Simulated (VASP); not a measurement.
# CrO2 (P4_2/mnm) in VASP: single point with PBE+U

Aim: the single point of CrO2 with PBE+U.

Everything below comes from runs of VASP 6.6.1. Logs are shortened: lines on timing, memory, paths and dates and some standing lists are left out, and cuts for length are marked.

### Step 1. The cell of the first run

It takes space group P4_2/mnm (No. 136, tetragonal). The conventional cell has a = 4.421 Å, b = 4.421 Å, c = 2.917 Å, α = 90.00°, β = 90.00°, γ = 90.00°. Cr (site symmetry mmm) has 6 O at 1.88 to 1.92 Å within 2.5 Å. O (site symmetry m2m) has 3 Cr at 1.88 to 1.92 Å and 1 O at 2.49 Å within 2.5 Å.

### Step 2. Single point, PBE+U, collinear spin, ferromagnetic start

INCAR reads:

```
PREC     = Accurate       # precision mode
ENCUT    = 520            # plane-wave cutoff, eV
EDIFF    = 1E-6           # SCF threshold, eV
ISMEAR   = 0              # smearing method
SIGMA    = 0.05           # smearing width, eV
LREAL    = False          # projectors in reciprocal space
LASPH    = True           # aspherical terms in the spheres
NELM     = 150            # most SCF steps
ALGO     = Normal         # electronic algorithm
ISIF     = 2              # what is computed and relaxed
LWAVE    = False          # write WAVECAR
LCHARG   = False          # write CHGCAR
ISPIN    = 2              # spin polarisation
MAGMOM   = 2 2 0 0 0 0    # initial moments
LORBIT   = 11             # projections on sites
LMAXMIX  = 4              # l up to which the mixer works
LDAU     = True           # DFT+U
LDAUTYPE = 2            
LDAUL    = 2 -1           # shell
LDAUU    = 2 0            # U, eV
LDAUJ    = 0 0          
LDAUPRINT= 1            
GGA      = PE             # functional
NBANDS   = 37             # bands
```

KPOINTS reads:

```
Automatic mesh
0
Gamma
  4 4 6
```

POSCAR reads:

```
CrO2
1.0
    4.4210008300      0.0000000000      0.0000000000
    0.0000000000      4.4210008300      0.0000000000
    0.0000000000      0.0000000000      2.9170005500
Cr O
2 4
Direct
    0.0000000000      0.0000000000      0.0000000000
    0.5000000000      0.5000000000      0.5000000000
    0.3010000000      0.3010000000      0.0000000000
    0.1990000000      0.8010000000      0.5000000000
    0.6990000000      0.6990000000      0.0000000000
    0.8010000000      0.1990000000      0.5000000000
```

Potentials or basis: VASP PAW PBE potentials, release 64 (Cr_pv, O).

Run with:

```bash
cat potpaw_PBE.64/Cr_pv/POTCAR potpaw_PBE.64/O/POTCAR > POTCAR
mpirun -np 1 vasp_std > vasp.out
```

OUTCAR:

```text
PREC = Accurate
   ENCUT = 520
   EDIFF = 1E-6
   ISMEAR = 0
   LREAL = False
   LASPH = True
   NELM = 150
   ISIF = 2
   ISPIN = 2
   LORBIT = 11
   GGA = PE

 ion  position               nearest neighbor table
   1  0.000  0.000  0.000-   3 1.88   5 1.88   4 1.92   6 1.92   4 1.92   6 1.92
   2  0.500  0.500  0.500-   4 1.88   6 1.88   5 1.92   3 1.92   3 1.92   5 1.92
   3  0.301  0.301  0.000-   1 1.88   2 1.92   2 1.92
   4  0.199  0.801  0.500-   2 1.88   1 1.92   1 1.92
   5  0.699  0.699  0.000-   1 1.88   2 1.92   2 1.92
   6  0.801  0.199  0.500-   2 1.88   1 1.92   1 1.92

  LATTYP: Found a simple tetragonal cell.
 ALAT       =     4.4210008300
 C/A-ratio  =     0.6598054744

  Lattice vectors:

 A1 = (   4.4210008300,   0.0000000000,   0.0000000000)
 A2 = (   0.0000000000,   4.4210008300,   0.0000000000)
 A3 = (   0.0000000000,   0.0000000000,   2.9170005500)

Analysis of symmetry for initial positions (statically):
=====================================================================
 Subroutine PRICEL returns:
 Original cell was already a primitive cell.

 Routine SETGRP: Setting up the symmetry group for a
 simple tetragonal supercell.

 Subroutine GETGRP returns: Found 16 space group operations
 (whereof  8 operations were pure point group operations)
 out of a pool of 16 trial point group operations.

The static configuration has the point symmetry D_2h.
 The point group associated with its full space group is D_4h.

Analysis of symmetry for dynamics (positions and initial velocities):
=====================================================================
 Subroutine PRICEL returns:
 Original cell was already a primitive cell.

 Routine SETGRP: Setting up the symmetry group for a
 simple tetragonal supercell.

 Subroutine GETGRP returns: Found 16 space group operations
 (whereof  8 operations were pure point group operations)
 out of a pool of 16 trial point group operations.

The dynamic configuration has the point symmetry D_2h.
 The point group associated with its full space group is D_4h.

Analysis of structural, dynamic, and magnetic symmetry:
=====================================================================
 Subroutine PRICEL returns:
 Original cell was already a primitive cell.

 Routine SETGRP: Setting up the symmetry group for a
 simple tetragonal supercell.

 Subroutine GETGRP returns: Found 16 space group operations
 (whereof  8 operations were pure point group operations)
 out of a pool of 16 trial point group operations.

The overall configuration has the point symmetry D_2h.
 The point group associated with its full space group is D_4h.

 Subroutine INISYM returns: Found 16 space group operations
 (whereof  8 operations are pure point group operations),
 and found     1 'primitive' translations

----------------------------------------------------------------------------------------

                                     Primitive cell

  volume of cell :      57.0135

  direct lattice vectors                    reciprocal lattice vectors
     4.421000830  0.000000000  0.000000000     0.226193127  0.000000000  0.000000000
     0.000000000  4.421000830  0.000000000     0.000000000  0.226193127  0.000000000
     0.000000000  0.000000000  2.917000550     0.000000000  0.000000000  0.342817899

  length of vectors
[... 158 lines left out ...]
  o =  0.3195  v =  0.0000  0.0000  0.0000  0.0000  0.0000 -0.8415  0.0000  0.5402  0.0000  0.0000      0.0000  0.0000  0.0000  0.0000  0.0000  0.0000  0.0000  0.0000  0.0000  0.0000
  o =  0.3973  v =  0.0000  0.7071  0.0000 -0.7071  0.0000  0.0000  0.0000  0.0000  0.0000  0.0000      0.0000  0.0000  0.0000  0.0000  0.0000  0.0000  0.0000  0.0000  0.0000  0.0000
  o =  0.4390  v = -0.8337  0.0000  0.5522  0.0000 -0.0000  0.0000  0.0000  0.0000  0.0000  0.0000      0.0000  0.0000  0.0000  0.0000  0.0000  0.0000  0.0000  0.0000  0.0000  0.0000
  o =  0.5229  v = -0.0000 -0.0000  0.0000  0.0000  1.0000  0.0000  0.0000  0.0000  0.0000  0.0000      0.0000  0.0000  0.0000  0.0000  0.0000  0.0000  0.0000  0.0000  0.0000  0.0000
  o =  0.8175  v =  0.0000 -0.7071  0.0000 -0.7071 -0.0000  0.0000  0.0000  0.0000  0.0000  0.0000      0.0000  0.0000  0.0000  0.0000  0.0000  0.0000  0.0000  0.0000  0.0000  0.0000
  o =  0.9423  v = -0.5522  0.0000 -0.8337  0.0000 -0.0000  0.0000  0.0000  0.0000  0.0000  0.0000      0.0000  0.0000  0.0000  0.0000  0.0000  0.0000  0.0000  0.0000  0.0000  0.0000

atom =   2  type =  1  l = 2

 onsite density matrix

spin component  1

  0.5925  0.0000 -0.2317  0.0000 -0.0000
  0.0000  0.6074  0.0000 -0.2101  0.0000
 -0.2317  0.0000  0.7888  0.0000  0.0000
  0.0000 -0.2101  0.0000  0.6074  0.0000
 -0.0000  0.0000  0.0000  0.0000  0.5229

spin component  2

  0.2469  0.0000  0.1132  0.0000 -0.0000
  0.0000  0.2044  0.0000  0.1059  0.0000
  0.1132  0.0000  0.1432  0.0000 -0.0000
  0.0000  0.1059  0.0000  0.2044  0.0000
 -0.0000  0.0000 -0.0000  0.0000  0.1192

 occupancies and eigenvectors

  o =  0.0705  v =  0.0000  0.0000  0.0000  0.0000  0.0000 -0.5402  0.0000  0.8415  0.0000 -0.0000      0.0000  0.0000  0.0000  0.0000  0.0000  0.0000  0.0000  0.0000  0.0000  0.0000
  o =  0.0985  v =  0.0000  0.0000  0.0000  0.0000  0.0000  0.0000 -0.7071  0.0000  0.7071  0.0000      0.0000  0.0000  0.0000  0.0000  0.0000  0.0000  0.0000  0.0000  0.0000  0.0000
  o =  0.1192  v =  0.0000  0.0000  0.0000  0.0000  0.0000  0.0000 -0.0000 -0.0000  0.0000 -1.0000      0.0000  0.0000  0.0000  0.0000  0.0000  0.0000  0.0000  0.0000  0.0000  0.0000
  o =  0.3103  v =  0.0000  0.0000  0.0000  0.0000  0.0000  0.0000  0.7071  0.0000  0.7071 -0.0000      0.0000  0.0000  0.0000  0.0000  0.0000  0.0000  0.0000  0.0000  0.0000  0.0000
  o =  0.3195  v =  0.0000  0.0000  0.0000  0.0000  0.0000 -0.8415  0.0000 -0.5402  0.0000  0.0000      0.0000  0.0000  0.0000  0.0000  0.0000  0.0000  0.0000  0.0000  0.0000  0.0000
  o =  0.3973  v = -0.0000  0.7071 -0.0000  0.7071  0.0000  0.0000  0.0000  0.0000  0.0000  0.0000      0.0000  0.0000  0.0000  0.0000  0.0000  0.0000  0.0000  0.0000  0.0000  0.0000
  o =  0.4390  v =  0.8337  0.0000  0.5522  0.0000 -0.0000  0.0000  0.0000  0.0000  0.0000  0.0000      0.0000  0.0000  0.0000  0.0000  0.0000  0.0000  0.0000  0.0000  0.0000  0.0000
  o =  0.5229  v = -0.0000  0.0000 -0.0000  0.0000 -1.0000  0.0000  0.0000  0.0000  0.0000  0.0000      0.0000  0.0000  0.0000  0.0000  0.0000  0.0000  0.0000  0.0000  0.0000  0.0000
  o =  0.8175  v =  0.0000 -0.7071 -0.0000  0.7071  0.0000  0.0000  0.0000  0.0000  0.0000  0.0000      0.0000  0.0000  0.0000  0.0000  0.0000  0.0000  0.0000  0.0000  0.0000  0.0000
  o =  0.9423  v = -0.5522 -0.0000  0.8337  0.0000  0.0000  0.0000  0.0000  0.0000  0.0000  0.0000      0.0000  0.0000  0.0000  0.0000  0.0000  0.0000  0.0000  0.0000  0.0000  0.0000

 number of electron      48.0000027 magnetization       4.0000015

 Free energy of the ion-electron system (eV)
  ---------------------------------------------------
  ext. energy  EPLUGINS =         0.00000000
  ---------------------------------------------------
  free energy    TOTEN  =       -46.94502979 eV

  energy without entropy =      -46.94257600  energy(sigma->0) =      -46.94380290

 E-fermi :   5.4244     XC(G=0): -11.9059

 val. band max:        5.4143016877   @ k =   0.2500   0.0000   0.3333
 cond. band min:       5.4257104915   @ k =   0.2500   0.0000   0.1667
 fundamental gap:      0.0114088038
 Fermi energy:         5.4244229888

 spin component 1

 k-point     1 :       0.0000    0.0000    0.0000
  band No.  band energies     occupation
      1     -39.4011      1.00000
      2     -39.4011      1.00000
      3     -39.3084      1.00000
      4     -39.3084      1.00000
      5     -39.1400      1.00000
      6     -39.1259      1.00000
[... 925 lines left out ...]
     35      17.0828      0.00000
     36      17.0828      0.00000
 Fermi energy:         5.4244229888

 spin component 2

 k-point     1 :       0.0000    0.0000    0.0000
  band No.  band energies     occupation
      1     -37.2340      1.00000
      2     -37.2340      1.00000
      3     -36.9756      1.00000
      4     -36.9756      1.00000
      5     -36.5804      1.00000
      6     -36.5633      1.00000
[... 925 lines left out ...]
     35      17.1732      0.00000
     36      17.1732      0.00000
 [bands above 36 left out]

------------------------ aborting loop because EDIFF is reached ----------------------------------------

  FORCE on cell =-STRESS in cart. coord.  units (eV):
  Direction    XX          YY          ZZ          XY          YZ          ZX
  --------------------------------------------------------------------------------------
  -------------------------------------------------------------------------------------
  Total        2.3249008      2.3249008      3.1898544     -0.0000000      0.0000000      0.0000000
  in kB       65.3337077     65.3337077     89.6403905     -0.0000000      0.0000000      0.0000000
  external PRESSURE =      73.4359353 kB  Pullay stress =       0.0000000 kB

 VOLUME and BASIS-vectors are now :
 -----------------------------------------------------------------------------
  energy-cutoff  :      520.00
  volume of cell :       57.01
      direct lattice vectors                 reciprocal lattice vectors
     4.421000830  0.000000000  0.000000000     0.226193127  0.000000000  0.000000000
     0.000000000  4.421000830  0.000000000     0.000000000  0.226193127  0.000000000
     0.000000000  0.000000000  2.917000550     0.000000000  0.000000000  0.342817899

 POSITION                                       TOTAL-FORCE (eV/Angst)
 -----------------------------------------------------------------------------------
      0.00000      0.00000      0.00000         0.000000     -0.000000      0.000000
      2.21050      2.21050      1.45850         0.000000     -0.000000      0.000000
      1.33072      1.33072      0.00000         0.042072      0.042072      0.000000
      0.87978      3.54122      1.45850        -0.042072      0.042072      0.000000
      3.09028      3.09028      0.00000        -0.042072     -0.042072      0.000000
      3.54122      0.87978      1.45850         0.042072     -0.042072      0.000000
 -----------------------------------------------------------------------------------
    total drift:                                0.000000      0.000000      0.000000

  FREE ENERGIE OF THE ION-ELECTRON SYSTEM (eV)
  ---------------------------------------------------
  free  energy   TOTEN  =       -46.9450297942 eV

  energy  without entropy=      -46.9425760035  energy(sigma->0) =      -46.94380290

 total charge

# of ion       s       p       d       tot
------------------------------------------
    1        0.371   6.470   3.999  10.841
    2        0.371   6.470   3.999  10.841
    3        1.572   3.473   0.000   5.045
    4        1.572   3.473   0.000   5.045
    5        1.572   3.473   0.000   5.045
    6        1.572   3.473   0.000   5.045
--------------------------------------------------
tot          7.029  26.832   7.999  41.860

 magnetization (x)

# of ion       s       p       d       tot
------------------------------------------
    1        0.026   0.034   2.198   2.258
    2        0.026   0.034   2.198   2.258
    3       -0.004  -0.134   0.000  -0.139
    4       -0.004  -0.134   0.000  -0.139
    5       -0.004  -0.134   0.000  -0.139
    6       -0.004  -0.134   0.000  -0.139
--------------------------------------------------
tot          0.034  -0.468   4.396   3.962
```

Wall time 1.9 min (1 thread of Intel Xeon 8481C, shared host); peak memory 0.23 GiB.

What came out:

* Free energy: -46.9450 eV
* Pressure: 7.3 GPa
* Largest force: 0.059 eV/Å
* Band gap on the k mesh: zero (filled and empty bands overlap)
* Net moment: 4.00 μB per cell
* Site moments: Cr +2.26; O -0.14 μB
* Valence electrons inside the program's atomic spheres: Cr 10.84; O 5.04

Forces in eV/Å, atoms in the order of the input:
```
Cr   0.000  0.000  0.000
Cr   0.000  0.000  0.000
O    0.042  0.042  0.000
O   -0.042  0.042  0.000
O   -0.042 -0.042  0.000
O    0.042 -0.042  0.000
```

Stress tensor (GPa, compression positive):
```
6.53 0.00 0.00
0.00 6.53 0.00
0.00 0.00 8.96
```

Eigenvalues of the final occupation matrices:
| site | spin | trace | eigenvalues |
| --- | --- | --- | --- |
| site 1 d | 1 | 3.12 | 0.40 0.44 0.52 0.82 0.94 |
| site 1 d | 2 | 0.92 | 0.07 0.10 0.12 0.31 0.32 |
| site 2 d | 1 | 3.12 | 0.40 0.44 0.52 0.82 0.94 |
| site 2 d | 2 | 0.92 | 0.07 0.10 0.12 0.31 0.32 |

Caveat: the cell stands under pressure; the run started ferromagnetic, and an antiferromagnetic order may lie lower in energy. The state reached can hang on the start; a lower one may exist.
